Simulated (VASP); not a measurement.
# LaAgSb2 in VASP: single point with PBE

Aim: the single point of LaAgSb2 with PBE.

Program: VASP 6.6.1. These are calculated values, not measurements. Logs are shortened: lines on timing, memory, paths and dates and some standing lists are left out, and cuts for length are marked.

**1. The cell of the first run**

The cell holds a disordered packing, 8 atoms: a = 6.796 Å, b = 5.240 Å, c = 6.178 Å, α = 74.97°, β = 94.63°, γ = 95.03°.

**2. Single point, PBE**

Contents of POSCAR:

```
LaAgSb2
1.0
    6.7947820000     -0.1040500000      0.0188260000
   -0.3837850000      5.1136760000      1.0795270000
   -0.5107900000      0.3053420000      6.1488090000
Ag La Sb
2 2 4
Direct
    0.7321330000      0.4363100000      0.6650870000
    0.9598060000      0.2852500000      0.1620450000
    0.9947790000      0.9649550000      0.6755710000
    0.4930190000      0.8760830000      0.7658530000
    0.2925820000      0.3050950000      0.9268680000
    0.1416880000      0.7740970000      0.1947410000
    0.7137980000      0.8202480000      0.2576250000
    0.5655720000      0.2904170000      0.2834090000
```

Contents of INCAR.step1:

```
SYSTEM = LaAgSb2
ALGO = Normal ; EDIFF = 1E-6
ENCUT = 520 ; GGA = PE
ISIF = 2 ; ISMEAR = -5
LASPH = .True. ; LCHARG = .True.
LMAXMIX = 6 ; LREAL = .False.
LWAVE = .False. ; NBANDS = 42
NELM = 80 ; PREC = Accurate
SIGMA = 0.1
```

Contents of KPOINTS.step1:

```
k-points
0
Gamma
  3 4 3
  0 0 0
```

Contents of INCAR.step2:

```
SYSTEM = LaAgSb2
ALGO = Normal ; EDIFF = 1E-6
ENCUT = 520 ; GGA = PE
ICHARG = 11 ; ISIF = 2
ISMEAR = -5 ; LASPH = .True.
LCHARG = .False. ; LMAXMIX = 6
LORBIT = 10 ; LREAL = .False.
LWAVE = .False. ; NBANDS = 42
NEDOS = 1001 ; NELM = 80
PREC = Accurate ; SIGMA = 0.1
```

Contents of KPOINTS.step2:

```
k-points
0
Gamma
  5 6 5
  0 0 0
```

Potentials or basis: VASP PAW PBE potentials, release 64 (Ag, La, Sb).

Command:

```sh
$ cat potpaw_PBE.64/Ag/POTCAR potpaw_PBE.64/La/POTCAR potpaw_PBE.64/Sb/POTCAR > POTCAR
$ cp INCAR.step1 INCAR
$ cp KPOINTS.step1 KPOINTS
$ mpirun -np 1 vasp_std > vasp.out
$ cp INCAR.step2 INCAR
$ cp KPOINTS.step2 KPOINTS
$ mpirun -np 1 vasp_std > vasp.out
```

OUTCAR:

```text
SYSTEM = LaAgSb2
   EDIFF = 1E-6
   ENCUT = 520
   GGA = PE
   ICHARG = 11
   ISIF = 2
   ISMEAR = -5
   LASPH = .True.
   LORBIT = 10
   LREAL = .False.
   NELM = 80
   PREC = Accurate

 ion  position               nearest neighbor table
   1  0.732  0.436  0.665-   7 2.79   8 2.79   4 3.15   3 3.16   4 3.17   3 3.17   2 3.26   5 3.44

   2  0.960  0.285  0.162-   5 2.77   7 2.79   6 2.79   8 2.84   6 3.00   3 3.18   1 3.26   7 3.58

   3  0.995  0.965  0.676-   1 3.16   5 3.16   1 3.17   2 3.18   6 3.21   7 3.29   4 3.44   4 3.47
                             6 3.61
   4  0.493  0.876  0.766-   5 3.12   5 3.13   1 3.15   1 3.17   7 3.23   8 3.25   3 3.44   3 3.47
                             6 3.61   7 3.68
   5  0.293  0.305  0.927-   8 2.75   2 2.77   6 2.99   4 3.12   4 3.13   3 3.16   1 3.44   6 3.56

   6  0.142  0.774  0.195-   2 2.79   5 2.99   2 3.00   7 3.00   3 3.21   5 3.56   3 3.61   4 3.61

   7  0.714  0.820  0.258-   1 2.79   8 2.79   2 2.79   8 2.84   6 3.00   4 3.23   3 3.29   2 3.58
                             4 3.68
   8  0.566  0.290  0.283-   5 2.75   7 2.79   1 2.79   7 2.84   2 2.84   4 3.25

  LATTYP: Found a triclinic cell.
 ALAT       =     6.1775393386
 B/A-ratio  =     1.1312142220
 C/A-ratio  =     1.1000504130
 COS(alpha) =     0.0056272532
 COS(beta)  =     0.0806743866
 COS(gamma) =     0.6895333580

  Lattice vectors:

 A1 = (   0.5107900000,  -0.3053420000,  -6.1488090000)
 A2 = (   0.1270050000,   4.8083340000,  -5.0692820000)
 A3 = (   6.7947820000,  -0.1040500000,   0.0188260000)

Analysis of symmetry for initial positions (statically):
=====================================================================
 Subroutine PRICEL returns:
 Original cell was already a primitive cell.

 Routine SETGRP: Setting up the symmetry group for a
 triclinic supercell.

 Subroutine GETGRP returns: Found  1 space group operations
 (whereof  1 operations were pure point group operations)
 out of a pool of  2 trial point group operations.

The static configuration has the point symmetry C_1 .

Analysis of symmetry for dynamics (positions and initial velocities):
=====================================================================
 Subroutine PRICEL returns:
 Original cell was already a primitive cell.

 Routine SETGRP: Setting up the symmetry group for a
 triclinic supercell.

 Subroutine GETGRP returns: Found  1 space group operations
 (whereof  1 operations were pure point group operations)
 out of a pool of  2 trial point group operations.

The dynamic configuration has the point symmetry C_1 .

 Subroutine INISYM returns: Found  1 space group operations
 (whereof  1 operations are pure point group operations),
 and found     1 'primitive' translations

----------------------------------------------------------------------------------------

                                     Primitive cell

  volume of cell :     211.2675

  direct lattice vectors                    reciprocal lattice vectors
     6.794782000 -0.104050000  0.018826000     0.147270116  0.008559806  0.011808862
    -0.383785000  5.113676000  1.079527000     0.003055519  0.197803396 -0.009568838
    -0.510790000  0.305342000  6.148809000    -0.000987349 -0.034753926  0.164276936

  length of vectors
     6.795604701  5.240453387  6.177539339     0.147990563  0.198058281  0.167915818

  position of ions in fractional coordinates (direct lattice)
     0.732133000  0.436310000  0.665087000
     0.959806000  0.285250000  0.162045000
     0.994779000  0.964955000  0.675571000
     0.493019000  0.876083000  0.765853000
     0.292582000  0.305095000  0.926868000
     0.141688000  0.774097000  0.194741000
     0.713798000  0.820248000  0.257625000
     0.565572000  0.290417000  0.283409000

  ion indices of the primitive-cell ions
   primitive index   ion index
                 1           1
                 2           2
                 3           3
                 4           4
                 5           5
                 6           6
                 7           7
                 8           8

----------------------------------------------------------------------------------------

 KPOINTS: k-points

Automatic generation of k-mesh.
 Grid dimensions read from file:
 generate k-points for:    5    6    5

 Generating k-lattice:

  Cartesian coordinates                     Fractional coordinates (reciprocal lattice)
     0.029454023  0.001711961  0.002361772     0.200000000  0.000000000  0.000000000
     0.000509253  0.032967233 -0.001594806     0.000000000  0.166666667  0.000000000
    -0.000197470 -0.006950785  0.032855387    -0.000000000  0.000000000  0.200000000

  Length of vectors
     0.029598113  0.033009713  0.033583164

  Shift w.r.t. Gamma in fractional coordinates (k-lattice)
     0.000000000  0.000000000  0.000000000

 TETIRR: Found    448 inequivalent tetrahedra from      900

 Subroutine IBZKPT returns following result:
 ===========================================

 Found     76 irreducible k-points:

 Following reciprocal coordinates:
            Coordinates               Weight
  0.000000  0.000000  0.000000      1.000000
  0.200000  0.000000  0.000000      2.000000
  0.400000  0.000000  0.000000      2.000000
 -0.000000  0.166667  0.000000      2.000000
  0.200000  0.166667  0.000000      2.000000
  0.400000  0.166667  0.000000      2.000000
[... 16 lines left out ...]
  0.200000  0.166667  0.200000      2.000000
  0.400000  0.166667  0.200000      2.000000
 [... further k-points ...]
   k-points           NKPTS =     76   k-points in BZ     NKDIM =     76   number of bands    NBANDS=     42
   number of dos      NEDOS =   1001   number of ions     NIONS =      8
   total plane-waves  NPLWV = 103680
   dimension x,y,z NGX =    54 NGY =   40 NGZ =   48
   dimension x,y,z NGXF=   108 NGYF=   80 NGZF=   96
   ions per type =               2   2   4
   NGX,Y,Z   is equivalent  to a cutoff of  13.21, 12.69, 12.92 a.u.
   NGXF,Y,Z  is equivalent  to a cutoff of  26.42, 25.38, 25.83 a.u.
 SYSTEM =  LaAgSb2
   PREC   = accura    normal or accurate (medium, high low for compatibility)
   ISTART =      0    job   : 0-new  1-cont  2-samecut
   ICHARG =     11    charge: 1-file 2-atom 10-const
   ISPIN  =      1    spin polarized calculation?
   LNONCOLLINEAR =      F non collinear calculations
   LSORBIT =      F    spin-orbit coupling
   LASPH  =      T    aspherical Exc in radial PAW
   ENCUT  =  520.0 eV  38.22 Ry    6.18 a.u.  12.64  9.74 11.49*2*pi/ulx,y,z
   NELM   =     80;   NELMIN=  2; NELMDL=  0     # of ELM steps
   EDIFF  = 0.1E-05   stopping-criterion for ELM
   LREAL  =      F    real-space projection
   EDIFFG = 0.1E-04   stopping-criterion for IOM
   NSW    =      0    number of steps for IOM
   IBRION =     -1    ionic relax: 0-MD 1-quasi-New 2-CG
   NFREE  =      0    steps in history (QN), initial steepest desc. (CG)
   ISIF   =      2    stress and relaxation
   ISYM   =      2    0-nonsym 1-usesym 2-fastsym
   POTIM  = 0.5000    time-step for ionic-motion
   TEBEG  =    0.0;   TEEND  =   0.0 temperature during run
   PSTRESS=    0.0 pullay stress
   NELECT =      64.0000    total number of electrons
   NUPDOWN=      -1.0000    fix difference up-down
   EMIN   =  10.00;   EMAX   =-10.00  energy-range for DOS
   EFERMI =   0.00;   METHOD = LEGACY
   ISMEAR =    -5;   SIGMA  =   0.10  broadening in eV -4-tet -1-fermi 0-gaus
   EFERMI_NEDOS =   21; number of points for ismear=-14 and -15
   IALGO  =     38    algorithm
   IMIX   =      4    mixing-type and parameters
     AMIX     =   0.40;   BMIX     =  1.00
     AMIX_MAG =   1.60;   BMIX_MAG =  1.00
  volume/ion in A,a.u.               =      26.41       178.21
  Fermi-wavevector in a.u.,A,eV,Ry     =   1.099488  2.077731 16.447734  1.208874
  Thomas-Fermi vector in A             =   2.235884
   LORBIT       =     10    0 simple, 1 ext, 2 COOP (PROOUT), +10 PAW based schemes
   GGA     = PE    functional components
   LHFCALC =     F    Hartree Fock is set to
   AEXX    =    0.0000 exact exchange contribution
   IVDW    =     0    specifies the selected vdW correction
   LEPSILON=     F    determine dielectric tensor
   LRPA    =     F    only Hartree local field effects (RPA)
 non-spin polarized calculation
 Fermi weights with tetrahedron method with Bloechl corrections
  energy-cutoff  :      520.00
  volume of cell :      211.27
 maximum number of plane-waves:      5711
 NGX is ok and might be reduce to    54

 number of electron      63.9999997 magnetization

 Free energy of the ion-electron system (eV)
  ---------------------------------------------------
  ext. energy  EPLUGINS =         0.00000000
  ---------------------------------------------------
  free energy    TOTEN  =       -31.97494257 eV

  energy without entropy =      -31.97494257  energy(sigma->0) =      -31.97494257

 E-fermi :   8.6303     XC(G=0): -10.2663

 val. band max:        8.7081679836   @ k =   0.2000   0.5000   0.4000
 cond. band min:       8.5741078678   @ k =   0.0000  -0.3333   0.2000
 fundamental gap:     -0.1340601158
 Fermi energy:         8.6302638899

 k-point     1 :       0.0000    0.0000    0.0000
  band No.  band energies     occupation
      1     -24.3543      2.00000
      2     -24.1458      2.00000
      3      -8.8299      2.00000
      4      -8.2442      2.00000
      5      -8.1621      2.00000
      6      -8.0181      2.00000
[... 1069 lines left out ...]
     41      10.4629      0.00000
     42      10.4943      0.00000

 [... further k-points ...]

------------------------ aborting loop because EDIFF is reached ----------------------------------------

  FORCE on cell =-STRESS in cart. coord.  units (eV):
  Direction    XX          YY          ZZ          XY          YZ          ZX
  --------------------------------------------------------------------------------------
  -------------------------------------------------------------------------------------
  Total       12.0794973     18.2828126      7.0165714      1.9696234      1.5430322      1.5338771
  in kB       91.6065887    138.6503138     53.2111690     14.9369193     11.7018043     11.6323754
  external PRESSURE =      94.4893572 kB  Pullay stress =       0.0000000 kB

 VOLUME and BASIS-vectors are now :
 -----------------------------------------------------------------------------
  energy-cutoff  :      520.00
  volume of cell :      211.27
      direct lattice vectors                 reciprocal lattice vectors
     6.794782000 -0.104050000  0.018826000     0.147270116  0.008559806  0.011808862
    -0.383785000  5.113676000  1.079527000     0.003055519  0.197803396 -0.009568838
    -0.510790000  0.305342000  6.148809000    -0.000987349 -0.034753926  0.164276936

 POSITION                                       TOTAL-FORCE (eV/Angst)
 -----------------------------------------------------------------------------------
      4.46752      2.35805      4.57428         0.261945     -0.187344      0.873057
      6.32943      1.40829      1.32239        -0.109423      0.509639     -0.728736
      6.04390      5.03724      5.21438         0.358718     -0.492289      0.135739
      2.62254      4.66255      5.66412        -0.036503     -0.341677     -0.182884
      1.39751      1.81273      6.03400        -0.746474      1.072519     -1.590711
      0.56618      4.00320      2.03575         0.580714     -0.479065      1.230076
      4.40371      4.19888      2.48300         0.004950      0.073943     -0.501136
      3.58672      1.51279      2.06679        -0.313927     -0.155725      0.764595
 -----------------------------------------------------------------------------------
    total drift:                                0.001980      0.021614     -0.004221

  FREE ENERGIE OF THE ION-ELECTRON SYSTEM (eV)
  ---------------------------------------------------
  free  energy   TOTEN  =       -31.9749425737 eV

  energy  without entropy=      -31.9749425737  energy(sigma->0) =      -31.97494257

 total charge

# of ion       s       p       d       f       tot
--------------------------------------------------
    1        0.556   0.264   9.130   0.000   9.949
    2        0.460   0.333   9.136   0.000   9.928
    3        2.030   5.602   0.842   0.145   8.620
    4        2.034   5.602   0.873   0.155   8.664
    5        1.164   1.314   0.046   0.000   2.525
    6        1.202   1.186   0.036   0.000   2.425
    7        1.189   1.255   0.059   0.000   2.504
    8        1.197   1.238   0.062   0.000   2.497
--------------------------------------------------
tot          9.833  16.795  20.184   0.300  47.112
```

It took 18 min on 1 thread of Oxide Virtual Turin-like, shared host; peak memory 0.73 GiB.

What came out:

```
Valence electrons inside the program's atomic spheres : Ag 9.95, 9.93; La 8.62, 8.66; Sb 2.52, 2.42, 2.50 (each value once)
```

Caveat: spin-orbit coupling is left out, which moves the levels of the heavy elements; tetrahedron occupations give inexact forces and stress in metals.
